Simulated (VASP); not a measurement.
Here is a VASP 6.6.1 calculation.

Contents of INCAR:

```
PREC = Accurate
ENCUT = 600
EDIFF = 1E-6
ISMEAR = 0
SIGMA = 0.05
LREAL = False
LASPH = True
NELM = 120
ALGO = Normal
ISIF = 2
LWAVE = False
LCHARG = False
GGA = PS
NBANDS = 13
GGA_COMPAT = False
```

Contents of KPOINTS:

```
regular mesh
0
Gamma
  12 12 12
```

The input POSCAR:

```
ReP
1.0
    0.0000000000      2.4471351359      2.4471351359
    2.4471351359      0.0000000000      2.4471351359
    2.4471351359      2.4471351359      0.0000000000
Re P
1 1
Direct
    0.5000000000      0.5000000000      0.5000000000
    0.0000000000      0.0000000000      0.0000000000
```

Potentials or basis: VASP PAW PBE potentials, release 64 (Re, P).

Command:

```bash
$ cat potpaw_PBE.64/Re/POTCAR potpaw_PBE.64/P/POTCAR > POTCAR
$ mpirun -np 1 vasp_std > vasp.out
```

What does it give for the pressure?

-2.3 GPa.

Estimate the band gap on the k mesh.

zero (bands 6 and 7 overlap by 0.79 eV).

Caveat: the PAW data sets were made with another functional, which shifts forces and pressure a little; spin-orbit coupling is left out, which moves the levels of the heavy elements.

Cost: the PBEsol single point behind this (2 atoms in its input) took 29 s of wall time on one MPI rank of Intel Xeon 8481C. The host was shared with other jobs, which can slow a run.
